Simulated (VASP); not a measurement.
# Ti in VASP: single point with PBE+D3(BJ)

Aim: the single point of Ti with PBE+D3(BJ).

All numbers are computed with VASP 6.6.1; they aren't measurements. Logs are shortened: lines on timing, memory, paths and dates and some standing lists are left out, and cuts for length are marked.

## Step 1: The cell of the first run

The cell holds a slab with vacuum, 4 atoms: a = 2.936 Å, b = 2.936 Å, c = 28.569 Å, α = 90.00°, β = 90.00°, γ = 120.00°.

## Step 2: Single point, PBE+D3(BJ)

File INCAR:

```
PREC     = Accurate       # precision mode
ENCUT    = 400            # plane-wave cutoff, eV
EDIFF    = 1E-6           # SCF threshold, eV
ISMEAR   = 1              # smearing method
SIGMA    = 0.1            # smearing width, eV
LREAL    = F              # projectors in reciprocal space
LASPH    = T              # aspherical terms in the spheres
NELM     = 120            # most SCF steps
ALGO     = Normal         # electronic algorithm
ISIF     = 2              # what is computed and relaxed
LWAVE    = F              # write WAVECAR
LCHARG   = F              # write CHGCAR
LDIPOL   = T            
IDIPOL   = 3            
DIPOL    = 0.5 0.5 0.328
GGA      = PE             # functional
IVDW     = 12             # dispersion correction
NBANDS   = 32             # bands
GGA_COMPAT= F            
NELMDL   = -8
```

File KPOINTS:

```
Automatic mesh
0
Gamma
  15 15 1
```

File POSCAR:

```
Ti
1.0
    2.9361876875      0.0000000000      0.0000000000
   -1.4680938438      2.5428131277      0.0000000000
    0.0000000000      0.0000000000     28.5689838006
Ti
4
Direct
    0.3333333333      0.6666666667      0.2100179706
    0.6666666667      0.3333333333      0.2856231657
    0.3333333333      0.6666666667      0.3703066314
    0.6666666667      0.3333333333      0.4480312497
```

Potentials or basis: VASP PAW PBE potentials, release 64 (Ti_sv).

Launch:

```
$ cat potpaw_PBE.64/Ti_sv/POTCAR > POTCAR
$ mpirun -np 1 vasp_std > vasp.out
```

OUTCAR:

```text
PREC = Accurate
   ENCUT = 400
   EDIFF = 1E-6
   ISMEAR = 1
   LREAL = F
   LASPH = T
   NELM = 120
   ISIF = 2
   GGA = PE
   IVDW = 12
   NELMDL = -8
 IVDW          = 12

 ion  position               nearest neighbor table
   1  0.333  0.667  0.210-   2 2.75   2 2.75   2 2.75
   2  0.667  0.333  0.286-   1 2.75   1 2.75   1 2.75
   3  0.333  0.667  0.370-   4 2.79   4 2.79   4 2.79
   4  0.667  0.333  0.448-   3 2.79   3 2.79   3 2.79

  LATTYP: Found a hexagonal cell.
 ALAT       =     2.9361876875
 C/A-ratio  =     9.7299583137

  Lattice vectors:

 A1 = (   2.9361876875,   0.0000000000,   0.0000000000)
 A2 = (  -1.4680938438,   2.5428131277,   0.0000000000)
 A3 = (   0.0000000000,   0.0000000000,  28.5689838006)

Analysis of symmetry for initial positions (statically):
=====================================================================
 Subroutine PRICEL returns:
 Original cell was already a primitive cell.

 Routine SETGRP: Setting up the symmetry group for a
 hexagonal supercell.

 Subroutine GETGRP returns: Found  6 space group operations
 (whereof  6 operations were pure point group operations)
 out of a pool of 24 trial point group operations.

The static configuration has the point symmetry C_3v.

Analysis of symmetry for dynamics (positions and initial velocities):
=====================================================================
 Subroutine PRICEL returns:
 Original cell was already a primitive cell.

 Routine SETGRP: Setting up the symmetry group for a
 hexagonal supercell.

 Subroutine GETGRP returns: Found  6 space group operations
 (whereof  6 operations were pure point group operations)
 out of a pool of 24 trial point group operations.

The dynamic configuration has the point symmetry C_3v.

 Subroutine INISYM returns: Found  6 space group operations
 (whereof  6 operations are pure point group operations),
 and found     1 'primitive' translations

----------------------------------------------------------------------------------------

                                     Primitive cell

  volume of cell :     213.3011

  direct lattice vectors                    reciprocal lattice vectors
     2.936187687  0.000000000  0.000000000     0.340577683  0.196632617  0.000000000
    -1.468093844  2.542813128  0.000000000     0.000000000  0.393265234  0.000000000
     0.000000000  0.000000000 28.568983801     0.000000000  0.000000000  0.035002995

  length of vectors
     2.936187687  2.936187688 28.568983801     0.393265234  0.393265234  0.035002995

  position of ions in fractional coordinates (direct lattice)
     0.333333333  0.666666667  0.210017971
     0.666666667  0.333333333  0.285623166
     0.333333333  0.666666667  0.370306631
     0.666666667  0.333333333  0.448031250

  ion indices of the primitive-cell ions
   primitive index   ion index
                 1           1
                 2           2
                 3           3
                 4           4

----------------------------------------------------------------------------------------

 KPOINTS: Automatic mesh

Automatic generation of k-mesh.
 Grid dimensions read from file:
 generate k-points for:   15   15    1

 Generating k-lattice:

  Cartesian coordinates                     Fractional coordinates (reciprocal lattice)
     0.022705179  0.013108841  0.000000000     0.066666667  0.000000000  0.000000000
     0.000000000  0.026217682  0.000000000     0.000000000  0.066666667  0.000000000
     0.000000000  0.000000000  0.035002995     0.000000000  0.000000000  1.000000000

  Length of vectors
     0.026217682  0.026217682  0.035002995

  Shift w.r.t. Gamma in fractional coordinates (k-lattice)
     0.000000000  0.000000000  0.000000000

 Subroutine IBZKPT returns following result:
 ===========================================

 Found     27 irreducible k-points:

 Following reciprocal coordinates:
            Coordinates               Weight
  0.000000  0.000000  0.000000      1.000000
  0.066667  0.000000  0.000000      6.000000
  0.133333  0.000000  0.000000      6.000000
  0.200000  0.000000  0.000000      6.000000
  0.266667  0.000000  0.000000      6.000000
  0.333333 -0.000000  0.000000      6.000000
[... 16 lines left out ...]
  0.333333  0.200000  0.000000     12.000000
  0.400000  0.200000  0.000000      6.000000
 [... further k-points ...]
   k-points           NKPTS =     27   k-points in BZ     NKDIM =     27   number of bands    NBANDS=     32
   number of dos      NEDOS =    301   number of ions     NIONS =      4
   total plane-waves  NPLWV =  76800
   dimension x,y,z NGX =    20 NGY =   20 NGZ =  192
   dimension x,y,z NGXF=    40 NGYF=   40 NGZF=  384
   ions per type =               4
   NGX,Y,Z   is equivalent  to a cutoff of  11.32, 11.32, 11.17 a.u.
   NGXF,Y,Z  is equivalent  to a cutoff of  22.65, 22.65, 22.35 a.u.
 SYSTEM =  unknown system
   PREC   = accura    normal or accurate (medium, high low for compatibility)
   ISTART =      0    job   : 0-new  1-cont  2-samecut
   ICHARG =      2    charge: 1-file 2-atom 10-const
   ISPIN  =      1    spin polarized calculation?
   LNONCOLLINEAR =      F non collinear calculations
   LSORBIT =      F    spin-orbit coupling
   LASPH  =      T    aspherical Exc in radial PAW
   ENCUT  =  400.0 eV  29.40 Ry    5.42 a.u.   4.79  4.79 46.59*2*pi/ulx,y,z
   NELM   =    120;   NELMIN=  2; NELMDL= -8     # of ELM steps
   EDIFF  = 0.1E-05   stopping-criterion for ELM
   LREAL  =      F    real-space projection
   EDIFFG = 0.1E-04   stopping-criterion for IOM
   NSW    =      0    number of steps for IOM
   IBRION =     -1    ionic relax: 0-MD 1-quasi-New 2-CG
   NFREE  =      0    steps in history (QN), initial steepest desc. (CG)
   ISIF   =      2    stress and relaxation
   ISYM   =      2    0-nonsym 1-usesym 2-fastsym
   POTIM  = 0.5000    time-step for ionic-motion
   TEBEG  =    0.0;   TEEND  =   0.0 temperature during run
   PSTRESS=    0.0 pullay stress
   NELECT =      48.0000    total number of electrons
   NUPDOWN=      -1.0000    fix difference up-down
   EMIN   =  10.00;   EMAX   =-10.00  energy-range for DOS
   EFERMI =   0.00;   METHOD = LEGACY
   ISMEAR =     1;   SIGMA  =   0.10  broadening in eV -4-tet -1-fermi 0-gaus
   EFERMI_NEDOS =   21; number of points for ismear=-14 and -15
   IALGO  =     38    algorithm
   IMIX   =      4    mixing-type and parameters
     AMIX     =   0.40;   BMIX     =  1.00
     AMIX_MAG =   1.60;   BMIX_MAG =  1.00
  volume/ion in A,a.u.               =      53.33       359.86
  Fermi-wavevector in a.u.,A,eV,Ry     =   0.995767  1.881726 13.490872  0.991551
  Thomas-Fermi vector in A             =   2.127809
   LORBIT       =      0    0 simple, 1 ext, 2 COOP (PROOUT), +10 PAW based schemes
   GGA     = PE    functional components
   LHFCALC =     F    Hartree Fock is set to
   AEXX    =    0.0000 exact exchange contribution
   IVDW    =    12    specifies the selected vdW correction
   LEPSILON=     F    determine dielectric tensor
   LRPA    =     F    only Hartree local field effects (RPA)
 non-spin polarized calculation
 Methfessel and Paxton  Order N= 1 SIGMA  =   0.10
  energy-cutoff  :      400.00
  volume of cell :      213.30
 maximum number of plane-waves:      3898
 NGX is ok and might be reduce to    20

 dipolmoment           0.000000      0.000000     -0.013554 electrons x Angstroem

 number of electron      47.9999991 magnetization

 dipolmoment           0.000000      0.000000      0.001791 electrons x Angstroem

 Free energy of the ion-electron system (eV)
  ---------------------------------------------------
  ext. energy  EPLUGINS =         0.00000000
  ---------------------------------------------------
  free energy    TOTEN  =       -29.47619963 eV

  energy without entropy =      -29.47631244  energy(sigma->0) =      -29.47623723

 E-fermi :  -0.1828     XC(G=0):  -4.4700

 val. band max:       -0.1919018719   @ k =   0.3333   0.2000   0.0000
 cond. band min:      -0.1777460249   @ k =   0.1333   0.0000   0.0000
 fundamental gap:      0.0141558470
 Fermi energy:        -0.1827935262

 k-point     1 :       0.0000    0.0000    0.0000
  band No.  band energies     occupation
      1     -57.1163      2.00000
      2     -57.0839      2.00000
      3     -56.9169      2.00000
      4     -56.8542      2.00000
      5     -33.6255      2.00000
      6     -33.5465      2.00000
[... 24 lines left out ...]
     31       0.8632     -0.00000
     32       0.8632     -0.00000

 k-point     2 :       0.0667    0.0000    0.0000
  band No.  band energies     occupation
      1     -57.1127      2.00000
      2     -57.0802      2.00000
      3     -56.9139      2.00000
      4     -56.8520      2.00000
      5     -33.6180      2.00000
      6     -33.5428      2.00000
[... 24 lines left out ...]
     31       0.8422     -0.00000
     32       0.9247     -0.00000

 k-point     3 :       0.1333    0.0000    0.0000
  band No.  band energies     occupation
      1     -57.1026      2.00000
      2     -57.0695      2.00000
      3     -56.9055      2.00000
      4     -56.8457      2.00000
      5     -33.5966      2.00000
      6     -33.5329      2.00000
[... 24 lines left out ...]
     31       0.8781     -0.00000
     32       0.9721     -0.00000

 k-point     4 :       0.2000    0.0000    0.0000
  band No.  band energies     occupation
      1     -57.0877      2.00000
      2     -57.0538      2.00000
      3     -56.8930      2.00000
      4     -56.8367      2.00000
      5     -33.5655      2.00000
      6     -33.5207      2.00000
[... 654 lines left out ...]
     31       1.8122     -0.00000
     32       2.0351      0.00000

 k-point    23 :       0.3333    0.2000    0.0000
  band No.  band energies     occupation
      1     -57.0302      2.00000
      2     -56.9927      2.00000
      3     -56.8430      2.00000
      4     -56.8041      2.00000
      5     -33.5202      2.00000
      6     -33.5011      2.00000
[... 24 lines left out ...]
     31       1.8913      0.00000
     32       2.3099      0.00000

 k-point    24 :       0.4000    0.2000    0.0000
  band No.  band energies     occupation
      1     -57.0273      2.00000
      2     -56.9895      2.00000
      3     -56.8404      2.00000
      4     -56.8026      2.00000
      5     -33.5245      2.00000
      6     -33.5040      2.00000
[... 24 lines left out ...]
     31       1.9379      0.00000
     32       2.4826      0.00000

 [... further k-points ...]

------------------------ aborting loop because EDIFF is reached ----------------------------------------

 vacuum level on the upper side and lower side of the slab       (xc-potential included)         0.013        -0.051

 Edisp (eV)   -1.80304

 E8    (eV) :    -0.8858

  FORCE on cell =-STRESS in cart. coord.  units (eV):
  Direction    XX          YY          ZZ          XY          YZ          ZX
  --------------------------------------------------------------------------------------
  -------------------------------------------------------------------------------------
  Total      -2.92591    -2.92591    -2.27559     0.00000     0.00000     0.00000
  in kB     -21.97752   -21.97752   -17.09273     0.00000     0.00000     0.00000
  external pressure =      -20.35 kB  Pullay stress =        0.00 kB

 VOLUME and BASIS-vectors are now :
 -----------------------------------------------------------------------------
  energy-cutoff  :      400.00
  volume of cell :      213.30
      direct lattice vectors                 reciprocal lattice vectors
     2.936187687  0.000000000  0.000000000     0.340577683  0.196632617  0.000000000
    -1.468093844  2.542813128  0.000000000     0.000000000  0.393265234  0.000000000
     0.000000000  0.000000000 28.568983801     0.000000000  0.000000000  0.035002995

 POSITION                                       TOTAL-FORCE (eV/Angst)
 -----------------------------------------------------------------------------------
     -0.00000      1.69521      6.00000        -0.000000      0.000000      0.167794
      1.46809      0.84760      8.15996         0.000000     -0.000000      0.032605
     -0.00000      1.69521     10.57928         0.000000      0.000000      0.256277
      1.46809      0.84760     12.79980        -0.000000      0.000000     -0.456676
 -----------------------------------------------------------------------------------
    total drift:                                0.000000      0.000000      0.000028

  FREE ENERGIE OF THE ION-ELECTRON SYSTEM (eV)
  ---------------------------------------------------
  free  energy   TOTEN  =       -31.2792373385 eV

  energy  without entropy=      -31.2793501553  energy(sigma->0) =      -31.27927494

 vacuum level on the upper side and lower side of the slab         4.212         4.136
```

Run time: 6.9 min. Hardware: 1 thread of Intel Xeon 8481C, shared host; peak memory 0.31 GiB.

What came out:

```yaml
Free_energy: -31.2792 eV
Largest_force: 0.457 eV/Å
Band_gap_on_the_k_mesh: zero (bands 24 and 25 overlap by 1.11 eV)
Dispersion_energy_per_atom: -0.451 eV
```

Forces in eV/Å, atoms in the order of the input:
```
Ti   0.000  0.000  0.168
Ti   0.000  0.000  0.033
Ti   0.000  0.000  0.256
Ti   0.000  0.000 -0.457
```
